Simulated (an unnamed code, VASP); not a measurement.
## Y2N in VASP and in the unnamed code

```
Y N
1.0
     5.25678    0.00000    0.00000
     0.00000    5.25678    0.00000
     0.00000    0.00000    5.25678
Y N
4 2
Direct
  0.25000 0.25000 0.25000
  0.25000 0.75000 0.75000
  0.75000 0.75000 0.25000
  0.75000 0.25000 0.75000
  0.00000 0.00000 0.00000
  0.50000 0.50000 0.50000
```

Alike in both runs: functional PBE; k mesh 8 × 8 × 8; occupations gaussian, width 0.1 eV; no spin polarisation.

The unnamed code relaxed the structure, and its values are those at the end. VASP's run is a single point on that final structure, the one shown.

|  | VASP | unnamed code |
| --- | --- | --- |
| version | VASP 6.6.1 | unnamed code |
| potentials or method | VASP PAW PBE potentials, release 64 (Y_sv, N) | scalar-relativistic, plane waves, PAW |
| plane-wave cutoff (eV) | 520 | 420 |
| valence electrons in the cell | 54 | 54 |

|  | VASP | unnamed code | unnamed code less VASP |
| --- | --- | --- | --- |
| gap on the k mesh at the Fermi level (eV) | none | none | - |
| pressure (GPa) | -0.1 | 0.0 | +0.10 |

A gap of «none» marks a metal or a gap that the smearing closes. The functional is the same, so the differences come from potentials, cutoffs and numerics.

Time and hardware:

- unnamed code: 55 s of wall time on 1 thread of an Intel Xeon Platinum 8259CL (Skylake/Cascade Lake), started by `dft run input.yaml --threads 1 --pin off --max-ram 2560MiB --backend cpu --events-out ev --progress --plain --runs-dir out`.

Each run was timed once on a shared host, so it is rough. The unnamed code's time covers its whole relaxation, of 4 steps. The unnamed code was a development build. These times show the scale of the cost.
